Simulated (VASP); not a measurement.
# TiCo (Pm-3m) in VASP: notebook, part 2 of 2

VASP 6.6.1. Earlier steps stand in the parts before.

**3. Single point, PBEsol, collinear spin, ferromagnetic start**

This run uses another cell than the first one, of 12.36 Å³/atom.

Input file INCAR:

```
SYSTEM = TiCo
PREC = Accurate
ENCUT = 520
EDIFF = 1E-7
ISMEAR = -1
SIGMA = 0.05
LREAL = .FALSE.
LASPH = .TRUE.
NELM = 150
ALGO = Normal
ISIF = 2
LWAVE = .FALSE.
LCHARG = .FALSE.
ISPIN = 2
MAGMOM = 2 1
LORBIT = 11
LMAXMIX = 4
GGA = PS
NBANDS = 22
```

Input file KPOINTS:

```
regular mesh
0
G
  9 9 9
  0 0 0
```

Input file POSCAR:

```
TiCo
1.0
    2.9134159230      0.0000000000      0.0000000000
    0.0000000000      2.9134159230      0.0000000000
    0.0000000000      0.0000000000      2.9134159230
Co Ti
1 1
Direct
    0.5000000000      0.5000000000      0.5000000000
    0.0000000000      0.0000000000      0.0000000000
```

Potentials or basis: VASP PAW PBE potentials, release 64 (Co, Ti_sv).

Command:

```
$ cat potpaw_PBE.64/Co/POTCAR potpaw_PBE.64/Ti_sv/POTCAR > POTCAR
$ mpirun -np 1 vasp_std > vasp.out
```

OUTCAR:

```text
SYSTEM = TiCo
   PREC = Accurate
   ENCUT = 520
   EDIFF = 1E-7
   ISMEAR = -1
   LREAL = .FALSE.
   LASPH = .TRUE.
   NELM = 150
   ISIF = 2
   ISPIN = 2
   LORBIT = 11
   GGA = PS

 ion  position               nearest neighbor table
   1  0.500  0.500  0.500-   2 2.52   2 2.52   2 2.52   2 2.52   2 2.52   2 2.52   2 2.52   2 2.52

   2  0.000  0.000  0.000-   1 2.52   1 2.52   1 2.52   1 2.52   1 2.52   1 2.52   1 2.52   1 2.52

  LATTYP: Found a simple cubic cell.
 ALAT       =     2.9134159230

  Lattice vectors:

 A1 = (   2.9134159230,   0.0000000000,   0.0000000000)
 A2 = (   0.0000000000,   2.9134159230,   0.0000000000)
 A3 = (   0.0000000000,   0.0000000000,   2.9134159230)

Analysis of symmetry for initial positions (statically):
=====================================================================
 Subroutine PRICEL returns:
 Original cell was already a primitive cell.

 Routine SETGRP: Setting up the symmetry group for a
 simple cubic supercell.

 Subroutine GETGRP returns: Found 48 space group operations
 (whereof 48 operations were pure point group operations)
 out of a pool of 48 trial point group operations.

The static configuration has the point symmetry O_h .

Analysis of symmetry for dynamics (positions and initial velocities):
=====================================================================
 Subroutine PRICEL returns:
 Original cell was already a primitive cell.

 Routine SETGRP: Setting up the symmetry group for a
 simple cubic supercell.

 Subroutine GETGRP returns: Found 48 space group operations
 (whereof 48 operations were pure point group operations)
 out of a pool of 48 trial point group operations.

The dynamic configuration has the point symmetry O_h .

Analysis of structural, dynamic, and magnetic symmetry:
=====================================================================
 Subroutine PRICEL returns:
 Original cell was already a primitive cell.

 Routine SETGRP: Setting up the symmetry group for a
 simple cubic supercell.

 Subroutine GETGRP returns: Found 48 space group operations
 (whereof 48 operations were pure point group operations)
 out of a pool of 48 trial point group operations.

The overall configuration has the point symmetry O_h .

 Subroutine INISYM returns: Found 48 space group operations
 (whereof 48 operations are pure point group operations),
 and found     1 'primitive' translations

----------------------------------------------------------------------------------------

                                     Primitive cell

  volume of cell :      24.7291

  direct lattice vectors                    reciprocal lattice vectors
     2.913415923  0.000000000  0.000000000     0.343239697  0.000000000  0.000000000
     0.000000000  2.913415923  0.000000000     0.000000000  0.343239697  0.000000000
     0.000000000  0.000000000  2.913415923     0.000000000  0.000000000  0.343239697

  length of vectors
     2.913415923  2.913415923  2.913415923     0.343239697  0.343239697  0.343239697

  position of ions in fractional coordinates (direct lattice)
     0.500000000  0.500000000  0.500000000
     0.000000000  0.000000000  0.000000000

  ion indices of the primitive-cell ions
   primitive index   ion index
                 1           1
                 2           2
[... 64 lines left out ...]
   ISTART =      0    job   : 0-new  1-cont  2-samecut
   ICHARG =      2    charge: 1-file 2-atom 10-const
   ISPIN  =      2    spin polarized calculation?
   LNONCOLLINEAR =      F non collinear calculations
   LSORBIT =      F    spin-orbit coupling
   LASPH  =      T    aspherical Exc in radial PAW
   ENCUT  =  520.0 eV  38.22 Ry    6.18 a.u.   5.42  5.42  5.42*2*pi/ulx,y,z
   NELM   =    150;   NELMIN=  2; NELMDL= -5     # of ELM steps
   EDIFF  = 0.1E-06   stopping-criterion for ELM
   LREAL  =      F    real-space projection
   EDIFFG = 0.1E-05   stopping-criterion for IOM
   NSW    =      0    number of steps for IOM
   IBRION =     -1    ionic relax: 0-MD 1-quasi-New 2-CG
   NFREE  =      0    steps in history (QN), initial steepest desc. (CG)
   ISIF   =      2    stress and relaxation
   ISYM   =      2    0-nonsym 1-usesym 2-fastsym
   POTIM  = 0.5000    time-step for ionic-motion
   TEBEG  =    0.0;   TEEND  =   0.0 temperature during run
   PSTRESS=    0.0 pullay stress
   NELECT =      21.0000    total number of electrons
   NUPDOWN=      -1.0000    fix difference up-down
   EMIN   =  10.00;   EMAX   =-10.00  energy-range for DOS
   EFERMI =   0.00;   METHOD = LEGACY
   ISMEAR =    -1;   SIGMA  =   0.05  broadening in eV -4-tet -1-fermi 0-gaus
   EFERMI_NEDOS =   21; number of points for ismear=-14 and -15
   IALGO  =     38    algorithm
   IMIX   =      4    mixing-type and parameters
     AMIX     =   0.40;   BMIX     =  1.00
     AMIX_MAG =   1.60;   BMIX_MAG =  1.00
  volume/ion in A,a.u.               =      12.36        83.44
  Fermi-wavevector in a.u.,A,eV,Ry     =   1.550287  2.929618 32.700103  2.403390
  Thomas-Fermi vector in A             =   2.654972
   LORBIT       =     11    0 simple, 1 ext, 2 COOP (PROOUT), +10 PAW based schemes
   GGA     = PS    functional components
   LHFCALC =     F    Hartree Fock is set to
   AEXX    =    0.0000 exact exchange contribution
   IVDW    =     0    specifies the selected vdW correction
   LEPSILON=     F    determine dielectric tensor
   LRPA    =     F    only Hartree local field effects (RPA)
 spin polarized calculation
  energy-cutoff  :      520.00
  volume of cell :       24.73
 maximum number of plane-waves:       691
 NGX is ok and might be reduce to    24

 number of electron      21.0000015 magnetization       0.5366050

 Free energy of the ion-electron system (eV)
  ---------------------------------------------------
  ext. energy  EPLUGINS =         0.00000000
  ---------------------------------------------------
  free energy    TOTEN  =       -16.90923942 eV

  energy without entropy =      -16.89307403  energy(sigma->0) =      -16.90115672

 E-fermi :  10.7782     XC(G=0): -13.1362

 val. band max:       10.7780392388   @ k =   0.3333   0.1111   0.0000
 cond. band min:      10.7879931591   @ k =   0.4444   0.4444   0.3333
 fundamental gap:      0.0099539203
 Fermi energy:        10.7782349924

 spin component 1

 k-point     1 :       0.0000    0.0000    0.0000
  band No.  band energies     occupation
      1     -46.0640      1.00000
      2     -22.2305      1.00000
      3     -22.2305      1.00000
      4     -22.2305      1.00000
      5       2.7500      1.00000
      6       6.3622      1.00000
[... 589 lines left out ...]
     21      28.3214      0.00000
     22      31.6175      0.00000

 [... further k-points ...]

 spin component 2

 k-point     1 :       0.0000    0.0000    0.0000
  band No.  band energies     occupation
      1     -46.0674      1.00000
      2     -22.2345      1.00000
      3     -22.2345      1.00000
      4     -22.2345      1.00000
      5       2.7669      1.00000
      6       6.7305      1.00000
[... 589 lines left out ...]
     21      28.3703      0.00000
     22      31.6276      0.00000

 [... further k-points ...]

------------------------ aborting loop because EDIFF is reached ----------------------------------------

  FORCE on cell =-STRESS in cart. coord.  units (eV):
  Direction    XX          YY          ZZ          XY          YZ          ZX
  --------------------------------------------------------------------------------------
  -------------------------------------------------------------------------------------
  Total        0.6739885      0.6739885      0.6739885     -0.0000000      0.0000000     -0.0000000
  in kB       43.6672282     43.6672282     43.6672282     -0.0000000      0.0000000     -0.0000000
  external PRESSURE =      43.6672282 kB  Pullay stress =       0.0000000 kB

 VOLUME and BASIS-vectors are now :
 -----------------------------------------------------------------------------
  energy-cutoff  :      520.00
  volume of cell :       24.73
      direct lattice vectors                 reciprocal lattice vectors
     2.913415923  0.000000000  0.000000000     0.343239697  0.000000000  0.000000000
     0.000000000  2.913415923  0.000000000     0.000000000  0.343239697  0.000000000
     0.000000000  0.000000000  2.913415923     0.000000000  0.000000000  0.343239697

 POSITION                                       TOTAL-FORCE (eV/Angst)
 -----------------------------------------------------------------------------------
      1.45671      1.45671      1.45671         0.000000      0.000000      0.000000
      0.00000      0.00000      0.00000         0.000000      0.000000      0.000000
 -----------------------------------------------------------------------------------
    total drift:                                0.000000      0.000000     -0.000000

  FREE ENERGIE OF THE ION-ELECTRON SYSTEM (eV)
  ---------------------------------------------------
  free  energy   TOTEN  =       -16.9092394172 eV

  energy  without entropy=      -16.8930740323  energy(sigma->0) =      -16.90115672

 total charge

# of ion       s       p       d       tot
------------------------------------------
    1        0.554   0.496   7.375   8.425
    2        2.266   6.207   1.927  10.400
--------------------------------------------------
tot          2.820   6.703   9.302  18.824

 magnetization (x)

# of ion       s       p       d       tot
------------------------------------------
    1        0.023  -0.003   0.552   0.572
    2       -0.002  -0.007  -0.006  -0.015
--------------------------------------------------
tot          0.021  -0.011   0.547   0.557
```

OSZICAR:

```text
N       E                     dE             d eps       ncg     rms          rms(c)
DAV:   1     0.164957102589E+03    0.16496E+03   -0.99017E+03  3158   0.127E+03
DAV:   2    -0.859551887448E+01   -0.17355E+03   -0.16478E+03  3182   0.305E+02
DAV:   3    -0.186978717603E+02   -0.10102E+02   -0.99239E+01  3802   0.790E+01
DAV:   4    -0.189351586481E+02   -0.23729E+00   -0.23683E+00  3568   0.113E+01
DAV:   5    -0.189426450171E+02   -0.74864E-02   -0.74860E-02  3788   0.190E+00    0.174E+01
DAV:   6    -0.188228775317E+02    0.11977E+00   -0.14250E+01  3520   0.481E+01    0.132E+01
DAV:   7    -0.179683464566E+02    0.85453E+00   -0.16636E+01  3748   0.387E+01    0.135E+01
DAV:   8    -0.169086620348E+02    0.10597E+01   -0.50713E+00  3744   0.186E+01    0.211E+00
DAV:   9    -0.169127165890E+02   -0.40546E-02   -0.21068E-01  4444   0.400E+00    0.197E+00
DAV:  10    -0.169107224015E+02    0.19942E-02   -0.48388E-02  3566   0.216E+00    0.879E-01
DAV:  11    -0.169091607153E+02    0.15617E-02   -0.86467E-03  4126   0.837E-01    0.267E-01
DAV:  12    -0.169092949924E+02   -0.13428E-03   -0.14338E-03  3990   0.290E-01    0.107E-01
DAV:  13    -0.169092587055E+02    0.36287E-04   -0.14644E-04  3664   0.103E-01    0.544E-02
DAV:  14    -0.169092382987E+02    0.20407E-04   -0.32733E-05  3916   0.402E-02    0.237E-02
DAV:  15    -0.169092385045E+02   -0.20589E-06   -0.62123E-06  4326   0.216E-02    0.126E-02
DAV:  16    -0.169092392081E+02   -0.70353E-06   -0.81720E-06  3974   0.240E-02    0.622E-03
DAV:  17    -0.169092393708E+02   -0.16270E-06   -0.16999E-06  4624   0.107E-02    0.184E-03
DAV:  18    -0.169092394172E+02   -0.46379E-07   -0.61130E-08  2044   0.207E-03
   1 F= -.16909239E+02 E0= -.16901157E+02  d E =-.161654E-01  mag=     0.5366
```

Wall time 41 s (1 thread of Intel Xeon Platinum 8259CL at 2.50GHz (Skylake/Cascade Lake), shared host); peak memory 0.17 GiB.

What came out:

| Quantity | Value |
| --- | --- |
| Free energy | -16.9092 eV |
| Pressure | 4.4 GPa |
| Net moment | 0.54 μB per cell |
| Site moments | Co +0.57; Ti -0.01 μB |
| Valence electrons inside the program's atomic spheres | Co 8.43; Ti 10.40 |

Caveat: the cell stands under pressure; the PAW data sets were made with another functional, which shifts forces and pressure a little.

**4. Single point, PBEsol, collinear spin, ferromagnetic start**

This run uses another cell than the first one, of 12.55 Å³/atom.

Input file INCAR:

```
ALGO = Normal
EDIFF = 1E-6
ENCUT = 520
GGA = PS
ISIF = 2
ISMEAR = -1
ISPIN = 2
LASPH = True
LCHARG = True
LELF = True
LMAXMIX = 4
LORBIT = 11
LREAL = False
LVHAR = True
LWAVE = False
MAGMOM = 2 1
NBANDS = 22
NELM = 150
PREC = Accurate
SIGMA = 0.05
```

Input file KPOINTS:

```
k-points
0
Gamma
  9 9 9
```

Input file POSCAR:

```
TiCo
1.0
    2.9277875244      0.0000000000      0.0000000000
    0.0000000000      2.9277875244      0.0000000000
    0.0000000000      0.0000000000      2.9277875244
Co Ti
1 1
Direct
    0.5000000000      0.5000000000      0.5000000000
    0.0000000000      0.0000000000      0.0000000000
```

Command:

```
$ cat potpaw_PBE.64/Co/POTCAR potpaw_PBE.64/Ti_sv/POTCAR > POTCAR
$ mpirun -np 1 vasp_std > vasp.out
```

Wall time 40 s (1 thread of Intel Xeon Platinum 8259CL at 2.50GHz (Skylake/Cascade Lake), shared host); peak memory 0.16 GiB.

Results (log left out):

```yaml
Free_energy: -16.9159 eV
Pressure: 1.4 GPa
Net_moment: 0.56 μB per cell
Site_moments: Co +0.60; Ti -0.02 μB
Valence_electrons_inside_the_program's_atomic_spheres: Co 8.40; Ti 10.38
```

Levels at points of the mesh, in eV from the Fermi level:
Spin up:
```csv
k point,band 6,band 7,band 8,band 9,band 10,band 11,band 12,band 13,band 14,band 15
"(0.00, 0.00, 0.00)",-4.34,-4.34,-1.83,-1.83,-1.83,0.61,0.61,2.89,2.89,2.89
```
Spin down:
| k point | band 6 | band 7 | band 8 | band 9 | band 10 | band 11 | band 12 | band 13 | band 14 | band 15 |
| --- | --- | --- | --- | --- | --- | --- | --- | --- | --- | --- |
| (0.00, 0.00, 0.00) | -3.96 | -3.96 | -1.46 | -1.46 | -1.46 | 0.95 | 0.95 | 2.96 | 2.96 | 2.96 |

Caveat: the PAW data sets were made with another functional, which shifts forces and pressure a little.

**5. Summary**

| cell | gap on the mesh (eV) | pressure (GPa) | moment (μB) |
| --- | --- | --- | --- |
| a = 2.891 Å, 2 atoms | none | 9.3 | 0.51 |
| a = 2.913 Å, 2 atoms | none | 4.4 | 0.54 |
| a = 2.928 Å, 2 atoms | none | 1.4 | 0.56 |

Alike in all rows: task single point; level PBEsol; potentials or basis VASP PAW PBE potentials, release 64 (Co, Ti_sv); spin collinear, ferromagnetic start; k mesh 9 × 9 × 9; cutoff (eV) 520; smearing fermi-dirac 0.05 eV.

Caveats: the PAW data sets were made with another functional, which shifts forces and pressure a little; the cell stands under pressure (at least some runs).

Total energies depend on the potentials used, so only differences within one code and one set of settings carry meaning.

The gap in the log of VASP goes by the Fermi energy; the results here count the filled bands.